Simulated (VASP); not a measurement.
# MgO2 (P1) in VASP: single point with r2SCAN

Aim: the single point of MgO2 with r2SCAN.

All numbers are computed with VASP 6.6.1; they aren't measurements. Logs are shortened: lines on timing, memory, paths and dates and some standing lists are left out, and cuts for length are marked.

## Step 1: The cell of the first run

The typed cell holds 3 atoms: a = 3.955 Å, b = 3.955 Å, c = 3.955 Å, α = 47.88°, β = 47.88°, γ = 47.88°.

## Step 2: Single point, r2SCAN

POSCAR

```
MgO2
1.0
    3.9549430000      0.0000000000      0.0000000000
    2.6526461039      2.9334353207      0.0000000000
    2.6526442147      1.1776398487      2.6866754735
Mg O
1 2
Direct
    0.0216300000      0.9813700000      0.9766600000
    0.4171200000      0.4242900000      0.4402600000
    0.5692500000      0.5491200000      0.5730400000
```

INCAR.step1

```
SYSTEM = MgO2
  ALGO = Normal
  EDIFF = 1E-4
  ENCUT = 520
  GGA = PE
  ISMEAR = 1
  LASPH = .TRUE.
  LCHARG = .FALSE.
  LREAL = .FALSE.
  LWAVE = .TRUE.
  NBANDS = 14
  NELM = 60
  PREC = Accurate
  SIGMA = 0.1
```

INCAR.step2

```
SYSTEM = MgO2
  ALGO = Normal
  EDIFF = 1E-6
  ENCUT = 520
  ISIF = 2
  ISMEAR = 1
  ISTART = 1
  LASPH = .TRUE.
  LCHARG = .FALSE.
  LMIXTAU = .TRUE.
  LREAL = .FALSE.
  LWAVE = .FALSE.
  METAGGA = R2SCAN
  NBANDS = 14
  NELM = 60
  PREC = Accurate
  SIGMA = 0.1
```

KPOINTS

```
k-points
0
G
  3 3 3
  0 0 0
```

Potentials or basis: VASP PAW PBE potentials, release 64 (Mg, O).

Command:

```bash
cat potpaw_PBE.64/Mg/POTCAR potpaw_PBE.64/O/POTCAR > POTCAR
cp INCAR.step1 INCAR
mpirun -np 1 vasp_std > vasp.out
cp INCAR.step2 INCAR
mpirun -np 1 vasp_std > vasp.out
```

OUTCAR:

```text
SYSTEM = MgO2
   EDIFF = 1E-6
   ENCUT = 520
   ISIF = 2
   ISMEAR = 1
   ISTART = 1
   LASPH = .TRUE.
   LREAL = .FALSE.
   METAGGA = R2SCAN
   NELM = 60
   PREC = Accurate

 ion  position               nearest neighbor table
   1  0.022  0.981  0.977-   3 2.05   2 2.06   3 2.10   2 2.11   3 2.17   2 2.23
   2  0.417  0.424  0.440-   3 1.43   1 2.06   1 2.11   1 2.23
   3  0.569  0.549  0.573-   2 1.43   1 2.05   1 2.10   1 2.17

  LATTYP: Found a trigonal (rhomboedric) cell.
 ALAT       =     3.9549430000
 COS(alpha) =     0.6707159987

  Lattice vectors:

 A1 = (   3.9549430000,   0.0000000000,   0.0000000000)
 A2 = (   2.6526461039,   2.9334353207,   0.0000000000)
 A3 = (   2.6526442147,   1.1776398487,   2.6866754735)

Analysis of symmetry for initial positions (statically):
=====================================================================
 Subroutine PRICEL returns:
 Original cell was already a primitive cell.

 Routine SETGRP: Setting up the symmetry group for a
 trigonal (rhombohedral) supercell.

 Subroutine GETGRP returns: Found  1 space group operations
 (whereof  1 operations were pure point group operations)
 out of a pool of 12 trial point group operations.

The static configuration has the point symmetry C_1 .

Analysis of symmetry for dynamics (positions and initial velocities):
=====================================================================
 Subroutine PRICEL returns:
 Original cell was already a primitive cell.

 Routine SETGRP: Setting up the symmetry group for a
 trigonal (rhombohedral) supercell.

 Subroutine GETGRP returns: Found  1 space group operations
 (whereof  1 operations were pure point group operations)
 out of a pool of 12 trial point group operations.

The dynamic configuration has the point symmetry C_1 .

 Subroutine INISYM returns: Found  1 space group operations
 (whereof  1 operations are pure point group operations),
 and found     1 'primitive' translations

----------------------------------------------------------------------------------------

                                     Primitive cell

  volume of cell :      31.1697

  direct lattice vectors                    reciprocal lattice vectors
     3.954943000  0.000000000  0.000000000     0.252848145 -0.228645452 -0.149424140
     2.652646104  2.933435321  0.000000000     0.000000000  0.340897238 -0.149424140
     2.652644215  1.177639849  2.686675473     0.000000000  0.000000000  0.372207217

  length of vectors
     3.954943000  3.954943000  3.954944000     0.372207604  0.372207604  0.372207217

  position of ions in fractional coordinates (direct lattice)
     0.021630000  0.981370000  0.976660000
     0.417120000  0.424290000  0.440260000
     0.569250000  0.549120000  0.573040000

  ion indices of the primitive-cell ions
   primitive index   ion index
                 1           1
                 2           2
                 3           3

----------------------------------------------------------------------------------------

 KPOINTS: k-points

Automatic generation of k-mesh.
 Grid dimensions read from file:
 generate k-points for:    3    3    3

 Generating k-lattice:

  Cartesian coordinates                     Fractional coordinates (reciprocal lattice)
     0.084282715 -0.076215151 -0.049808047     0.333333333 -0.000000000  0.000000000
     0.000000000  0.113632413 -0.049808047     0.000000000  0.333333333  0.000000000
     0.000000000  0.000000000  0.124069072     0.000000000  0.000000000  0.333333333

  Length of vectors
     0.124069201  0.124069201  0.124069072

  Shift w.r.t. Gamma in fractional coordinates (k-lattice)
     0.000000000  0.000000000  0.000000000

 Subroutine IBZKPT returns following result:
 ===========================================

 Found     14 irreducible k-points:

 Following reciprocal coordinates:
            Coordinates               Weight
  0.000000  0.000000  0.000000      1.000000
  0.333333 -0.000000 -0.000000      2.000000
  0.000000  0.333333  0.000000      2.000000
  0.000000  0.000000  0.333333      2.000000
  0.333333  0.333333  0.000000      2.000000
 -0.333333  0.000000 -0.333333      2.000000
  0.000000  0.333333  0.333333      2.000000
 -0.333333  0.333333  0.000000      2.000000
  0.333333 -0.000000 -0.333333      2.000000
  0.000000 -0.333333  0.333333      2.000000
  0.333333  0.333333  0.333333      2.000000
 -0.333333  0.333333  0.333333      2.000000
  0.333333 -0.333333  0.333333      2.000000
  0.333333  0.333333 -0.333333      2.000000
   k-points           NKPTS =     14   k-points in BZ     NKDIM =     14   number of bands    NBANDS=     14
   number of dos      NEDOS =    301   number of ions     NIONS =      3
   total plane-waves  NPLWV =  27000
   dimension x,y,z NGX =    30 NGY =   30 NGZ =   30
   dimension x,y,z NGXF=    60 NGYF=   60 NGZF=   60
   ions per type =               1   2
   NGX,Y,Z   is equivalent  to a cutoff of  12.61, 12.61, 12.61 a.u.
   NGXF,Y,Z  is equivalent  to a cutoff of  25.22, 25.22, 25.22 a.u.
 SYSTEM =  MgO2
   PREC   = accura    normal or accurate (medium, high low for compatibility)
   ISTART =      1    job   : 0-new  1-cont  2-samecut
   ICHARG =      0    charge: 1-file 2-atom 10-const
   ISPIN  =      1    spin polarized calculation?
   LNONCOLLINEAR =      F non collinear calculations
   LSORBIT =      F    spin-orbit coupling
   LASPH  =      T    aspherical Exc in radial PAW
   ENCUT  =  520.0 eV  38.22 Ry    6.18 a.u.   7.35  7.35  7.35*2*pi/ulx,y,z
   NELM   =     60;   NELMIN=  2; NELMDL=  0     # of ELM steps
   EDIFF  = 0.1E-05   stopping-criterion for ELM
   LREAL  =      F    real-space projection
   EDIFFG = 0.1E-04   stopping-criterion for IOM
   NSW    =      0    number of steps for IOM
   IBRION =     -1    ionic relax: 0-MD 1-quasi-New 2-CG
   NFREE  =      0    steps in history (QN), initial steepest desc. (CG)
   ISIF   =      2    stress and relaxation
   ISYM   =      2    0-nonsym 1-usesym 2-fastsym
   POTIM  = 0.5000    time-step for ionic-motion
   TEBEG  =    0.0;   TEEND  =   0.0 temperature during run
   PSTRESS=    0.0 pullay stress
   NELECT =      14.0000    total number of electrons
   NUPDOWN=      -1.0000    fix difference up-down
   EMIN   =  10.00;   EMAX   =-10.00  energy-range for DOS
   EFERMI =   0.00;   METHOD = LEGACY
   ISMEAR =     1;   SIGMA  =   0.10  broadening in eV -4-tet -1-fermi 0-gaus
   EFERMI_NEDOS =   21; number of points for ismear=-14 and -15
   IALGO  =     38    algorithm
   IMIX   =      4    mixing-type and parameters
     AMIX     =   0.40;   BMIX     =  1.00
     AMIX_MAG =   1.60;   BMIX_MAG =  1.00
  volume/ion in A,a.u.               =      10.39        70.11
  Fermi-wavevector in a.u.,A,eV,Ry     =   1.253738  2.369222 21.386446  1.571859
  Thomas-Fermi vector in A             =   2.387577
   LORBIT       =      0    0 simple, 1 ext, 2 COOP (PROOUT), +10 PAW based schemes
   METAGGA = R2SCAN    functional components
   LHFCALC =     F    Hartree Fock is set to
   AEXX    =    0.0000 exact exchange contribution
   IVDW    =     0    specifies the selected vdW correction
   LEPSILON=     F    determine dielectric tensor
   LRPA    =     F    only Hartree local field effects (RPA)
 non-spin polarized calculation
 Methfessel and Paxton  Order N= 1 SIGMA  =   0.10
  energy-cutoff  :      520.00
  volume of cell :       31.17
 maximum number of plane-waves:       850
 NGX is ok and might be reduce to    30
   NGX = 15   NGY = 15   NGZ = 15

 number of electron      14.0000000 magnetization

 Free energy of the ion-electron system (eV)
  ---------------------------------------------------
  ext. energy  EPLUGINS =         0.00000000
  ---------------------------------------------------
  free energy    TOTEN  =       -21.45379508 eV

  energy without entropy =      -21.45532423  energy(sigma->0) =      -21.45430480

 E-fermi :   2.4583     XC(G=0): -10.7255

 val. band max:        2.3935349926   @ k =   0.3333   0.3333   0.3333
 cond. band min:       6.2326491304   @ k =   0.3333   0.3333   0.3333
 fundamental gap:      3.8391141378
 Fermi energy:         2.4583011602

 k-point     1 :       0.0000    0.0000    0.0000
  band No.  band energies     occupation
      1     -20.5670      2.00000
      2     -12.8528      2.00000
      3      -5.5289      2.00000
      4      -1.4581      2.00000
      5      -1.4167      2.00000
      6       1.7714      2.00000
      7       1.7863      2.00000
      8       7.5084      0.00000
      9       8.9252      0.00000
     10      15.4838      0.00000
     11      16.8119      0.00000
     12      17.8971      0.00000
     13      18.1511      0.00000
     14      19.9764      0.00000

 k-point     2 :       0.3333   -0.0000   -0.0000
  band No.  band energies     occupation
      1     -20.2443      2.00000
      2     -13.0784      2.00000
      3      -4.8409      2.00000
      4      -3.2014      2.00000
      5      -1.7085      2.00000
      6       1.3248      2.00000
      7       1.4348      2.00000
      8       8.2321      0.00000
      9      10.5494      0.00000
     10      14.0533      0.00000
     11      15.6811      0.00000
     12      17.3253      0.00000
     13      18.5398      0.00000
     14      20.3005      0.00000

 k-point     3 :       0.0000    0.3333    0.0000
  band No.  band energies     occupation
      1     -20.2527      2.00000
      2     -13.0222      2.00000
      3      -4.9404      2.00000
      4      -3.3062      2.00000
      5      -1.6809      2.00000
      6       1.4026      2.00000
      7       1.4683      2.00000
      8       8.4304      0.00000
      9      10.5634      0.00000
     10      13.9377      0.00000
     11      15.6974      0.00000
     12      17.3727      0.00000
     13      18.2200      0.00000
     14      20.4652      0.00000

 k-point     4 :       0.0000    0.0000    0.3333
  band No.  band energies     occupation
      1     -20.2505      2.00000
      2     -13.0379      2.00000
      3      -4.9136      2.00000
      4      -3.2746      2.00000
      5      -1.6964      2.00000
      6       1.3789      2.00000
      7       1.4632      2.00000
      8       8.3751      0.00000
      9      10.5617      0.00000
     10      13.9752      0.00000
     11      15.7140      0.00000
     12      17.3669      0.00000
     13      18.3145      0.00000
     14      20.3733      0.00000

 k-point     5 :       0.3333    0.3333    0.0000
  band No.  band energies     occupation
      1     -20.1745      2.00000
      2     -13.3766      2.00000
      3      -4.3339      2.00000
      4      -2.8293      2.00000
      5      -2.1614      2.00000
      6       0.6617      2.00000
      7       2.2578      2.01572
      8       7.5761      0.00000
      9      10.7412      0.00000
     10      13.7737      0.00000
     11      14.8988      0.00000
[... 106 lines left out ...]
 k-point    12 :      -0.3333    0.3333    0.3333
  band No.  band energies     occupation
      1     -20.0701      2.00000
      2     -13.7525      2.00000
      3      -3.9046      2.00000
      4      -2.7728      2.00000
      5      -2.1036      2.00000
      6       0.9669      2.00000
      7       2.1034      2.00001
      8       7.1621      0.00000
      9      10.8871      0.00000
     10      13.2261      0.00000
     11      14.5552      0.00000
     12      17.4675      0.00000
     13      19.3288      0.00000
     14      21.7938      0.00000

 k-point    13 :       0.3333   -0.3333    0.3333
  band No.  band energies     occupation
      1     -20.0714      2.00000
      2     -13.7477      2.00000
      3      -3.8539      2.00000
      4      -2.8553      2.00000
      5      -2.0968      2.00000
      6       0.9530      2.00000
      7       2.1580      2.00018
      8       7.1403      0.00000
      9      10.8616      0.00000
     10      13.3504      0.00000
     11      14.6138      0.00000
     12      17.1907      0.00000
     13      19.2527      0.00000
     14      21.8637      0.00000

 k-point    14 :       0.3333    0.3333   -0.3333
  band No.  band energies     occupation
      1     -20.0711      2.00000
      2     -13.7490      2.00000
      3      -3.8696      2.00000
      4      -2.8253      2.00000
      5      -2.1049      2.00000
      6       0.9568      2.00000
      7       2.1358      2.00005
      8       7.1487      0.00000
      9      10.8754      0.00000
     10      13.3167      0.00000
     11      14.6077      0.00000
     12      17.2768      0.00000
     13      19.2513      0.00000
     14      21.8312      0.00000

------------------------ aborting loop because EDIFF is reached ----------------------------------------

  FORCE on cell =-STRESS in cart. coord.  units (eV):
  Direction    XX          YY          ZZ          XY          YZ          ZX
  --------------------------------------------------------------------------------------
  -------------------------------------------------------------------------------------
  Total        0.4778355     -1.0092192     -1.2215683      0.8121001      0.1594421      0.5270698
  in kB       24.5616222    -51.8757174    -62.7908544     41.7434371      8.1956144     27.0923550
  external PRESSURE =     -30.0349832 kB  Pullay stress =       0.0000000 kB

 VOLUME and BASIS-vectors are now :
 -----------------------------------------------------------------------------
  energy-cutoff  :      520.00
  volume of cell :       31.17
      direct lattice vectors                 reciprocal lattice vectors
     3.954943000  0.000000000  0.000000000     0.252848145 -0.228645452 -0.149424140
     2.652646104  2.933435321  0.000000000     0.000000000  0.340897238 -0.149424140
     2.652644215  1.177639849  2.686675473     0.000000000  0.000000000  0.372207217

 POSITION                                       TOTAL-FORCE (eV/Angst)
 -----------------------------------------------------------------------------------
      5.27950      4.02894      2.62397        -0.129497      0.289255      0.518539
      3.94303      1.76309      1.18284        -1.558452     -0.835019     -0.730058
      5.22804      2.28564      1.53957         1.687949      0.545764      0.211519
 -----------------------------------------------------------------------------------
    total drift:                                0.001789     -0.001302     -0.003175

  FREE ENERGIE OF THE ION-ELECTRON SYSTEM (eV)
  ---------------------------------------------------
  free  energy   TOTEN  =       -21.4537950797 eV

  energy  without entropy=      -21.4553242301  energy(sigma->0) =      -21.45430480
```

Wall time 50 s (1 thread of Intel Xeon 6975P-C, shared host); peak memory 0.17 GiB.

What came out:

```yaml
Free_energy: -21.4538 eV
Pressure: -3.0 GPa
Largest_force: 1.913 eV/Å
Band_gap_on_the_k_mesh: 3.84 eV, direct
```

Forces on the atoms (eV/Å):
```
Mg  -0.129  0.289  0.519
O   -1.558 -0.835 -0.730
O    1.688  0.546  0.212
```

Stress tensor (GPa, compression positive):
```
 2.46  4.17  2.71
 4.17 -5.19  0.82
 2.71  0.82 -6.28
```

Caveat: the k points lie up to 0.78 Å⁻¹ apart; the PAW data sets were made with another functional, which shifts forces and pressure a little.
